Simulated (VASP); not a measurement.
# Ir (I4/mmm) in VASP: further runs

Runs on Ir. Level: PBEsol. Tasks: single point.

All numbers are computed with VASP 6.6.1; they aren't measurements. Logs are shortened: lines on timing, memory, paths and dates and some standing lists are left out, and cuts for length are marked.

### Step 1. The cell of the first run

It takes space group I4/mmm (No. 139, tetragonal). The conventional cell has a = 2.633 Å, b = 2.633 Å, c = 3.839 Å, α = 90.00°, β = 90.00°, γ = 90.00°. Ir (site symmetry 4/mmm) has 12 Ir at 2.63 to 2.67 Å within 3.5 Å.

### Step 2. Single point, PBEsol (strain -0.030 along x and y, +0.000 along z)

INCAR

```
ALGO     = Fast           # electronic algorithm
EDIFF    = 1E-6           # SCF threshold, eV
ENCUT    = 520            # plane-wave cutoff, eV
GGA      = PS             # functional
ISIF     = 2              # what is computed and relaxed
ISMEAR   = 0              # smearing method
LASPH    = T              # aspherical terms in the spheres
LCHARG   = F              # write CHGCAR
LREAL    = F              # projectors in reciprocal space
LWAVE    = F              # write WAVECAR
NBANDS   = 10             # bands
NELM     = 100            # most SCF steps
PREC     = Accurate       # precision mode
SIGMA    = 0.15           # smearing width, eV
```

KPOINTS

```
k-points
0
Gamma
  22 22 22
```

POSCAR

```
Ir
1.0
    0.0000000000      1.8621090000      1.9197000000
    1.8621090000      0.0000000000      1.9197000000
    1.8621090000      1.8621090000      0.0000000000
Ir
1
Direct
    0.0000000000      0.0000000000      0.0000000000
```

Potentials or basis: VASP PAW PBE potentials, release 64 (Ir).

Command:

```bash
cat potpaw_PBE.64/Ir/POTCAR > POTCAR
mpirun -np 1 vasp_std > vasp.out
```

OUTCAR:

```text
EDIFF = 1E-6
   ENCUT = 520
   GGA = PS
   ISIF = 2
   ISMEAR = 0
   LASPH = T
   LREAL = F
   NELM = 100
   PREC = Accurate

 ion  position               nearest neighbor table
   1  0.000  0.000  0.000-

  LATTYP: Found a body centered tetragonal cell.
 ALAT       =     2.6334198024
 C/A-ratio  =     1.4579521262

  Lattice vectors:

 A1 = (  -1.8621090000,   0.0000000000,   1.9197000000)
 A2 = (   1.8621090000,   0.0000000000,   1.9197000000)
 A3 = (   0.0000000000,   1.8621090000,  -1.9197000000)

Analysis of symmetry for initial positions (statically):
=====================================================================
 Subroutine PRICEL returns:
 Original cell was already a primitive cell.

 Routine SETGRP: Setting up the symmetry group for a
 body centered tetragonal supercell.

 Subroutine GETGRP returns: Found 16 space group operations
 (whereof 16 operations were pure point group operations)
 out of a pool of 16 trial point group operations.

The static configuration has the point symmetry D_4h.

Analysis of symmetry for dynamics (positions and initial velocities):
=====================================================================
 Subroutine PRICEL returns:
 Original cell was already a primitive cell.

 Routine SETGRP: Setting up the symmetry group for a
 body centered tetragonal supercell.

 Subroutine GETGRP returns: Found 16 space group operations
 (whereof 16 operations were pure point group operations)
 out of a pool of 16 trial point group operations.

The dynamic configuration has the point symmetry D_4h.

 Subroutine INISYM returns: Found 16 space group operations
 (whereof 16 operations are pure point group operations),
 and found     1 'primitive' translations

----------------------------------------------------------------------------------------

                                     Primitive cell

  volume of cell :      13.3129

  direct lattice vectors                    reciprocal lattice vectors
     0.000000000  1.862109000  1.919700000    -0.268512745  0.268512745  0.260457363
     1.862109000  0.000000000  1.919700000     0.268512745 -0.268512745  0.260457363
     1.862109000  1.862109000  0.000000000     0.268512745  0.268512745 -0.260457363

  length of vectors
     2.674452845  2.674452845  2.633419802     0.460473916  0.460473916  0.460473916

  position of ions in fractional coordinates (direct lattice)
     0.000000000  0.000000000  0.000000000

  ion indices of the primitive-cell ions
   primitive index   ion index
                 1           1

----------------------------------------------------------------------------------------

 KPOINTS: k-points

Automatic generation of k-mesh.
 Grid dimensions read from file:
 generate k-points for:   22   22   22

 Generating k-lattice:

  Cartesian coordinates                     Fractional coordinates (reciprocal lattice)
    -0.012205125  0.012205125  0.011838971     0.045454545  0.000000000  0.000000000
     0.012205125 -0.012205125  0.011838971     0.000000000  0.045454545  0.000000000
     0.012205125  0.012205125 -0.011838971    -0.000000000 -0.000000000  0.045454545

  Length of vectors
     0.020930633  0.020930633  0.020930633

  Shift w.r.t. Gamma in fractional coordinates (k-lattice)
     0.000000000  0.000000000  0.000000000

 Subroutine IBZKPT returns following result:
 ===========================================

 Found    834 irreducible k-points:

 Following reciprocal coordinates:
            Coordinates               Weight
  0.000000  0.000000  0.000000      1.000000
  0.045455 -0.000000  0.000000      8.000000
  0.090909 -0.000000  0.000000      8.000000
  0.136364 -0.000000  0.000000      8.000000
  0.181818 -0.000000  0.000000      8.000000
  0.227273  0.000000  0.000000      8.000000
[... 16 lines left out ...]
  0.500000  0.045455  0.000000      8.000000
 -0.454545  0.045455  0.000000      8.000000
 [... further k-points ...]
   k-points           NKPTS =    834   k-points in BZ     NKDIM =    834   number of bands    NBANDS=     10
[... 50 lines left out ...]

 k-point     4 :       0.1364   -0.0000    0.0000
  band No.  band energies     occupation
      1       0.3196      2.00000
      2       6.6142      2.00000
      3       7.2652      2.00000
      4       7.5439      2.00000
      5       9.6143      2.00000
      6      10.0950      2.00000
      7      26.9298      0.00000
      8      28.5215      0.00000
      9      32.5230      0.00000
     10      33.2809      0.00000

 k-point     5 :       0.1818   -0.0000    0.0000
  band No.  band energies     occupation
      1       0.8957      2.00000
      2       6.4653      2.00000
      3       7.3584      2.00000
      4       7.7005      2.00000
      5       9.6835      2.00000
      6      10.0573      2.00000
      7      27.0246      0.00000
      8      27.9987      0.00000
      9      33.5326      0.00000
     10      34.3187      0.00000

 k-point     6 :       0.2273    0.0000    0.0000
  band No.  band energies     occupation
      1       1.5090      2.00000
      2       6.4337      2.00000
      3       7.3622      2.00000
      4       7.7664      2.00000
      5       9.9341      2.00000
      6      10.1751      2.00000
      7      25.9035      0.00000
      8      28.4591      0.00000
      9      34.7278      0.00000
     10      35.5081      0.00000
[... 183 lines left out ...]
 k-point    21 :       0.4091    0.0455    0.0000
  band No.  band energies     occupation
      1       2.6229      2.00000
      2       6.7645      2.00000
      3       7.4218      2.00000
      4       8.5639      2.00000
      5      11.8410      0.00000
      6      11.9106      0.00000
      7      21.2304      0.00000
      8      25.9612      0.00000
      9      32.6105      0.00000
     10      33.0668      0.00000

 k-point    22 :       0.4545    0.0455    0.0000
  band No.  band energies     occupation
      1       2.6193      2.00000
      2       6.6678      2.00000
      3       7.3063      2.00000
      4       9.4483      2.00000
      5      12.1714      0.00000
      6      12.4331      0.00000
      7      19.9630      0.00000
      8      25.4434      0.00000
      9      31.9892      0.00000
     10      32.0046      0.00000

 k-point    23 :       0.5000    0.0455    0.0000
  band No.  band energies     occupation
      1       2.6081      2.00000
      2       6.6325      2.00000
      3       7.2421      2.00000
      4       9.9539      2.00000
      5      12.2408      0.00000
      6      12.8415      0.00000
      7      19.2279      0.00000
      8      25.2162      0.00000
      9      31.3482      0.00000
     10      31.8108      0.00000

 k-point    24 :      -0.4545    0.0455    0.0000
  band No.  band energies     occupation
      1       2.6117      2.00000
      2       6.6601      2.00000
      3       7.2384      2.00000
      4       9.8484      2.00000
      5      12.0950      0.00000
      6      12.9142      0.00000
      7      19.3656      0.00000
      8      25.2635      0.00000
      9      31.1866      0.00000
     10      32.1154      0.00000

 [... further k-points ...]

------------------------ aborting loop because EDIFF is reached ----------------------------------------

  FORCE on cell =-STRESS in cart. coord.  units (eV):
  Direction    XX          YY          ZZ          XY          YZ          ZX
  --------------------------------------------------------------------------------------
  -------------------------------------------------------------------------------------
  Total        2.5658396      2.5658396      1.4158471      0.0000000      0.0000000      0.0000000
  in kB      308.7923475    308.7923475    170.3936367      0.0000000      0.0000000      0.0000000
  external PRESSURE =     262.6594439 kB  Pullay stress =       0.0000000 kB

 VOLUME and BASIS-vectors are now :
 -----------------------------------------------------------------------------
  energy-cutoff  :      520.00
  volume of cell :       13.31
      direct lattice vectors                 reciprocal lattice vectors
     0.000000000  1.862109000  1.919700000    -0.268512745  0.268512745  0.260457363
     1.862109000  0.000000000  1.919700000     0.268512745 -0.268512745  0.260457363
     1.862109000  1.862109000  0.000000000     0.268512745  0.268512745 -0.260457363

 POSITION                                       TOTAL-FORCE (eV/Angst)
 -----------------------------------------------------------------------------------
      0.00000      0.00000      0.00000         0.000000      0.000000      0.000000
 -----------------------------------------------------------------------------------
    total drift:                               -0.000000      0.000000      0.000000

  FREE ENERGIE OF THE ION-ELECTRON SYSTEM (eV)
  ---------------------------------------------------
  free  energy   TOTEN  =        -9.7517297035 eV

  energy  without entropy=       -9.7406651129  energy(sigma->0) =       -9.74619741
```

Wall time 57 s (1 thread of Intel Xeon 6975P-C (Granite Rapids), shared host); peak memory 0.23 GiB.

Results:

| Quantity | Value |
| --- | --- |
| Free energy | -9.7517 eV |
| Pressure | 26.3 GPa |
| Band gap on the k mesh | zero (an odd number of electrons rules out a gap without spin polarisation) |

Stress tensor (GPa, compression positive):
```
30.88  0.00  0.00
 0.00 30.88  0.00
 0.00  0.00 17.04
```

Caveat: the cell differs from its parent crystal (strain -0.030 along x and y, +0.000 along z); the stress differs along the axes, from 17 to 31 GPa; the PAW data sets were made with another functional, which shifts forces and pressure a little; spin-orbit coupling is left out, which moves the levels of the heavy elements.

### Step 3. Single point, PBEsol (strain -0.015 along x and y, -0.030 along z)

INCAR

```
PREC = Accurate
ENCUT = 520
EDIFF = 1E-6
ISMEAR = 0
SIGMA = 0.15
LREAL = False
LASPH = True
NELM = 100
ALGO = Normal
ISIF = 2
LWAVE = False
LCHARG = False
GGA = PS
NBANDS = 10
```

KPOINTS

```
regular mesh
0
Gamma
  22 22 22
```

POSCAR

```
Ir
1.0
    0.0000000000      1.8909045000      1.8621090000
    1.8909045000      0.0000000000      1.8621090000
    1.8909045000      1.8909045000      0.0000000000
Ir
1
Direct
    0.0000000000      0.0000000000      0.0000000000
```

Potentials or basis: VASP PAW PBE potentials, release 64 (Ir).

Command:

```bash
cat potpaw_PBE.64/Ir/POTCAR > POTCAR
mpirun -np 1 vasp_std > vasp.out
```

Run time: 35 s. Hardware: 1 thread of Intel Xeon 6975P-C (Granite Rapids), shared host; peak memory 0.23 GiB.

It converged, with:

```
Free energy            : -9.7610 eV
Pressure               : 25.4 GPa
Band gap on the k mesh : zero (an odd number of electrons rules out a gap without spin polarisation)
```

Stress tensor (GPa, compression positive):
```
23.16  0.00  0.00
 0.00 23.16  0.00
 0.00  0.00 29.88
```

Levels at points of the mesh, in eV from the Fermi level:
```tsv
k point	band 1	band 2	band 3	band 4	band 5	band 6	band 7	band 8
(0.00, 0.00, 0.00)	-11.83	-4.32	-4.32	-4.11	-1.41	-1.12	14.21	19.97
(0.50, 0.00, 0.00)	-8.78	-4.49	-4.25	-0.94	0.98	1.11	7.91	13.75
(0.50, 0.50, 0.00)	-8.64	-8.05	1.01	1.70	1.70	1.91	11.66	11.79
(0.50, 0.00, 0.50)	-8.65	-8.03	1.03	1.57	1.57	1.79	11.21	11.98
```

Caveat: the cell differs from its parent crystal (strain -0.015 along x and y, -0.030 along z); the stress differs along the axes, from 23 to 30 GPa; the PAW data sets were made with another functional, which shifts forces and pressure a little; spin-orbit coupling is left out, which moves the levels of the heavy elements.

### Step 4. Single point, PBEsol (strain -0.030 along x and y, +0.015 along z)

INCAR

```
PREC = Accurate
ENCUT = 520
EDIFF = 1E-6
ISMEAR = 0
SIGMA = 0.15
LREAL = False
LASPH = True
NELM = 60
ALGO = Fast
ISIF = 2
LWAVE = False
LCHARG = True
GGA = PS
LELF = True
LVHAR = True
NBANDS = 10
```

KPOINTS

```
Automatic mesh
0
Gamma
  22 22 22
```

POSCAR

```
Ir
1.0
    0.0000000000      1.8621090000      1.9484955000
    1.8621090000      0.0000000000      1.9484955000
    1.8621090000      1.8621090000      0.0000000000
Ir
1
Direct
    0.0000000000      0.0000000000      0.0000000000
```

Command:

```bash
cat potpaw_PBE.64/Ir/POTCAR > POTCAR
mpirun -np 1 vasp_std > vasp.out
```

Run time: 53 s. Hardware: 1 thread of Intel Xeon 6975P-C (Granite Rapids), shared host; peak memory 0.23 GiB.

Results (log left out):

```
Free energy            : -9.7654 eV
Pressure               : 20.3 GPa
Band gap on the k mesh : zero (an odd number of electrons rules out a gap without spin polarisation)
```

Stress tensor (GPa, compression positive):
```
26.92  0.00  0.00
 0.00 26.92  0.00
 0.00  0.00  7.11
```

Levels at points of the mesh, in eV from the Fermi level:
| k point | band 1 | band 2 | band 3 | band 4 | band 5 | band 6 | band 7 | band 8 |
| --- | --- | --- | --- | --- | --- | --- | --- | --- |
| (0.00, 0.00, 0.00) | -11.65 | -4.57 | -3.92 | -3.92 | -1.69 | -0.81 | 14.30 | 19.13 |
| (0.50, 0.00, 0.00) | -8.60 | -4.59 | -3.92 | -0.88 | 0.85 | 1.18 | 7.77 | 13.76 |
| (0.50, 0.50, 0.00) | -8.49 | -7.82 | 1.04 | 1.06 | 1.60 | 1.60 | 10.30 | 12.50 |
| (0.50, 0.00, 0.50) | -8.44 | -7.85 | 0.94 | 1.32 | 1.99 | 2.03 | 11.38 | 11.60 |

Caveat: the cell differs from its parent crystal (strain -0.030 along x and y, +0.015 along z); the stress differs along the axes, from 7 to 27 GPa; the PAW data sets were made with another functional, which shifts forces and pressure a little; spin-orbit coupling is left out, which moves the levels of the heavy elements.

### Step 5. Single point, PBEsol (strain -0.030 along x and y, +0.030 along z)

INCAR

```
SYSTEM = Ir
PREC     = Accurate       ! precision mode
ENCUT    = 520            ! plane-wave cutoff, eV
EDIFF    = 1E-7           ! SCF threshold, eV
ISMEAR   = 0              ! smearing method
SIGMA    = 0.15           ! smearing width, eV
LREAL    = .False.        ! projectors in reciprocal space
LASPH    = .True.         ! aspherical terms in the spheres
NELM     = 80             ! most SCF steps
ALGO     = Fast           ! electronic algorithm
ISIF     = 2              ! what is computed and relaxed
LWAVE    = .False.        ! write WAVECAR
LCHARG   = .False.        ! write CHGCAR
GGA      = PS             ! functional
NBANDS   = 10             ! bands
```

KPOINTS

```
Automatic mesh
0
Gamma
  22 22 22
  0 0 0
```

POSCAR

```
Ir
1.0
    0.0000000000      1.8621090000      1.9772910000
    1.8621090000      0.0000000000      1.9772910000
    1.8621090000      1.8621090000      0.0000000000
Ir
1
Direct
    0.0000000000      0.0000000000      0.0000000000
```

Command:

```bash
cat potpaw_PBE.64/Ir/POTCAR > POTCAR
mpirun -np 1 vasp_std > vasp.out
```

It took 83 s on 1 thread of Intel Xeon 6975P-C (Granite Rapids), shared host; peak memory 0.24 GiB.

Results (log left out):

```yaml
Free_energy: -9.7658 eV
Pressure: 12.3 GPa
Band_gap_on_the_k_mesh: zero (an odd number of electrons rules out a gap without spin polarisation)
```

Stress tensor (GPa, compression positive):
```
20.68  0.00  0.00
 0.00 20.68  0.00
 0.00  0.00 -4.60
```

Levels at points of the mesh, in eV from the Fermi level:
```
           k point  band 2  band 3  band 4  band 5  band 6  band 7
(0.00, 0.00, 0.00)   -4.60   -3.75   -3.75   -1.80   -0.66   14.35
(0.50, 0.00, 0.00)   -4.58   -3.73   -0.85    0.78    1.20    7.63
(0.50, 0.50, 0.00)   -7.65    0.84    1.07    1.55    1.55    9.83
(0.50, 0.00, 0.50)   -7.67    0.88    1.17    2.06    2.13   11.15
```

Caveat: the cell differs from its parent crystal (strain -0.030 along x and y, +0.030 along z); the stress differs along the axes, from -5 to 21 GPa; the PAW data sets were made with another functional, which shifts forces and pressure a little; spin-orbit coupling is left out, which moves the levels of the heavy elements.

### Step 6. Single point, PBEsol (strain +0.000 along x and y, -0.030 along z)

INCAR

```
SYSTEM = Ir
PREC = Accurate ; ENCUT = 520
EDIFF = 1E-6 ; ISMEAR = 0
SIGMA = 0.15 ; LREAL = .FALSE.
LASPH = .TRUE. ; NELM = 80
ALGO = Fast ; ISIF = 2
LWAVE = .FALSE. ; LCHARG = .FALSE.
GGA = PS ; NBANDS = 10
```

KPOINTS

```
regular mesh
0
G
  22 22 22
  0 0 0
```

POSCAR

```
Ir
1.0
    0.0000000000      1.9197000000      1.8621090000
    1.9197000000      0.0000000000      1.8621090000
    1.9197000000      1.9197000000      0.0000000000
Ir
1
Direct
    0.0000000000      0.0000000000      0.0000000000
```

Potentials or basis: VASP PAW PBE potentials, release 64 (Ir).

Command:

```bash
cat potpaw_PBE.64/Ir/POTCAR > POTCAR
mpirun -np 1 vasp_std > vasp.out
```

Wall time 52 s (1 thread of Intel Xeon 6975P-C (Granite Rapids), shared host); peak memory 0.23 GiB.

It converged, with:

```
Free energy            : -9.7990 eV
Pressure               : 10.7 GPa
Band gap on the k mesh : zero (an odd number of electrons rules out a gap without spin polarisation)
```

Stress tensor (GPa, compression positive):
```
 6.69  0.00  0.00
 0.00  6.69  0.00
 0.00  0.00 18.85
```

Levels at points of the mesh, in eV from the Fermi level:
| k point | band 1 | band 2 | band 3 | band 4 | band 5 | band 6 | band 7 | band 8 |
| --- | --- | --- | --- | --- | --- | --- | --- | --- |
| (0.00, 0.00, 0.00) | -11.50 | -4.19 | -4.19 | -3.78 | -1.49 | -0.95 | 14.30 | 19.70 |
| (0.50, 0.00, 0.00) | -8.44 | -4.39 | -3.94 | -0.87 | 0.86 | 1.11 | 7.58 | 13.80 |
| (0.50, 0.50, 0.00) | -8.25 | -7.71 | 0.94 | 1.62 | 1.62 | 2.12 | 11.46 | 11.46 |
| (0.50, 0.00, 0.50) | -8.29 | -7.66 | 0.97 | 1.38 | 1.45 | 1.78 | 10.64 | 11.84 |

Caveat: the cell differs from its parent crystal (strain +0.000 along x and y, -0.030 along z); the stress differs along the axes, from 7 to 19 GPa; the PAW data sets were made with another functional, which shifts forces and pressure a little; spin-orbit coupling is left out, which moves the levels of the heavy elements.

### Step 7. Summary

```csv
cell,gap on the mesh (eV),pressure (GPa)
"a = 2.674, b = 2.674, c = 2.633 Å, angles 60.5, 60.5, 59.0°, 1 atom",none,26.3
"a = 2.654, b = 2.654, c = 2.674 Å, angles 59.7, 59.7, 60.5°, 1 atom",none,25.4
"a = 2.695, b = 2.695, c = 2.633 Å, angles 60.8, 60.8, 58.5°, 1 atom",none,20.3
"a = 2.716, b = 2.716, c = 2.633 Å, angles 61.0, 61.0, 58.0°, 1 atom",none,12.3
"a = 2.674, b = 2.674, c = 2.715 Å, angles 59.5, 59.5, 61.0°, 1 atom",none,10.7
```

Alike in all rows: task single point; level PBEsol; potentials or basis VASP PAW PBE potentials, release 64 (Ir); no spin polarisation; k mesh 22 × 22 × 22; cutoff (eV) 520; smearing gaussian 0.15 eV.

Caveats: the PAW data sets were made with another functional, which shifts forces and pressure a little; spin-orbit coupling is left out, which moves the levels of the heavy elements; the stress differs along the axes, from 17 to 31 GPa (at least some runs); the stress differs along the axes, from 23 to 30 GPa (at least some runs); the stress differs along the axes, from 7 to 27 GPa (at least some runs); the stress differs along the axes, from -5 to 21 GPa (at least some runs); the stress differs along the axes, from 7 to 19 GPa (at least some runs).

Total energies depend on the potentials used, so only differences within one code and one set of settings carry meaning.
